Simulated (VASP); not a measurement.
Set up this calculation in VASP 6.6.1, as the native input.

```
Task                   : single point
Functional             : PBE
Potentials or basis    : VASP PAW PBE potentials, release 64 (Cm, I)
Cutoff                 : 520 eV
k mesh                 : 8 × 8 × 8
Occupations            : gaussian, width 0.05 eV
Spin                   : collinear spin
Starting moments       : [7.46, 0.0, 0.0, 0.0] μB
Dipole correction      : no
Further INCAR settings : ALGO = Normal; EDIFF = 1e-07; NBANDS = 32
```

The structure of CmI3 lies in POSCAR:

```
CmI3
1.0
    0.0000000000      4.0098724939      4.0098724939
    4.0098724939      0.0000000000      4.0098724939
    4.0098724939      4.0098724939      0.0000000000
Cm I
1 3
Direct
    0.0000000000      0.0000000000      0.0000000000
    0.5000000000      0.5000000000      0.5000000000
    0.2500000000      0.2500000000      0.2500000000
    0.7500000000      0.7500000000      0.7500000000
```

The input as run:

INCAR

```
PREC = Accurate
ENCUT = 520
EDIFF = 1E-7
ISMEAR = 0
SIGMA = 0.05
LREAL = False
LASPH = True
NELM = 150
ALGO = Normal
ISIF = 2
LWAVE = False
LCHARG = True
ISPIN = 2
MAGMOM = 7.46 0 0 0
LORBIT = 11
LMAXMIX = 6
GGA = PE
LELF = True
LVHAR = True
NBANDS = 32
```

KPOINTS

```
regular mesh
0
Gamma
  8 8 8
```

Potentials or basis: VASP PAW PBE potentials, release 64 (Cm, I).

Command:

```sh
$ cat potpaw_PBE.64/Cm/POTCAR potpaw_PBE.64/I/POTCAR > POTCAR
$ mpirun -np 1 vasp_std > vasp.out
```

Results of the run:

```yaml
Pressure: 1.4 GPa
Band_gap_on_the_k_mesh: 0.61 eV
Net_moment: -7.00 μB per cell
Site_moments: Cm -6.67; I -0.01, +0.01 (each value once) μB
Valence_electrons_inside_the_program's_atomic_spheres: Cm 15.87; I 4.33, 4.30 (each value once)
```

Caveat: the magnetic or orbital state may not be the lowest; spin-orbit coupling is left out, which moves the levels of the heavy elements.

Wall time 24 min on 1 thread of AMD EPYC 9R45 96-Core Processor (Zen 5), on a shared host, peak memory 0.42 GiB.
